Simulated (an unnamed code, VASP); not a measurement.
**C: VASP beside the unnamed code**

Contents of INCAR:

```
ALGO     = Normal         # electronic algorithm
EDIFF    = 1E-6           # SCF threshold, eV
EDIFFG   = -0.01          # ionic threshold
ENCUT    = 600            # plane-wave cutoff, eV
GGA      = PS             # functional
IBRION   = 2              # ionic algorithm
ISIF     = 3              # what is computed and relaxed
ISMEAR   = 0              # smearing method
LASPH    = True           # aspherical terms in the spheres
LCHARG   = False          # write CHGCAR
LREAL    = False          # projectors in reciprocal space
LWAVE    = False          # write WAVECAR
NELM     = 100            # most SCF steps
NSW      = 100            # ionic steps
PREC     = Accurate       # precision mode
SIGMA    = 0.1            # smearing width, eV
```

File KPOINTS:

```
k-points
0
Gamma
  18 18 42
```

The input POSCAR:

```
C
1.0
    3.4005685925      0.0000000000      0.0000000000
   -1.7002842963      2.9449787884      0.0000000000
    0.0000000000      0.0000000000      1.2824212082
C
1
Direct
    0.0000000000      0.0000000000      0.0000000000
```

Input for the unnamed code:

```yaml
crystal:
  lattice:
    - [3.4005685925, 0.0, 0.0]
    - [-1.7002842963, 2.9449787884, 0.0]
    - [0.0, 0.0, 1.2824212082]
  atoms:
    - { symbol: C, position: [0.0, 0.0, 0.0] }
basis:
  ecutwfc: 420
kpoints:
  mp_grid: { grid: [18, 18, 42] }
hamiltonian:
  xc: pbesol
scf:
  occupations: { method: gaussian, width: 0.1 }
output:
  forces: true
  stress: true
  eigenvalues: true
relax:
  adjacent_minimum: "off"
  f_tol: 0.01
  max_steps: 80
  cell: { stress_tol: 0.05 }
```

Alike in both runs: task relaxation of cell and atoms; functional PBEsol; k mesh 18 × 18 × 42; occupations gaussian, width 0.1 eV; no spin polarisation.

|  | VASP | unnamed code |
| --- | --- | --- |
| version | VASP 6.6.1 | unnamed code |
| potentials or method | VASP PAW PBE potentials, release 64 (C) | scalar-relativistic, plane waves, PAW |
| plane-wave cutoff (eV) | 600 | 420 |
| valence electrons in the cell | 4 | 4 |

VASP gave:

| Item | Value |
| --- | --- |
| gap on the k mesh at the Fermi level, each at its own relaxed structure (eV) | none |
| relaxed volume (Å³/atom) | 16.95 |
| relaxed length of the cell vector where the two differ most in proportion (Å) | 3.910 |

**Question.** Which values does the unnamed code return?

**Answer.** gap on the k mesh at the Fermi level, each at its own relaxed structure (eV): none; relaxed volume (Å³/atom): 19.39; relaxed length of the cell vector where the two differ most in proportion (Å): 4.181.

VASP's potentials were made for PBE, not for PBEsol. A gap of «none» marks a metal or a gap that the smearing closes. One of these differences is far larger than is usual between the two programs; its cause wasn't traced.

Noted on VASP's run: the volume moved by over 15 %.
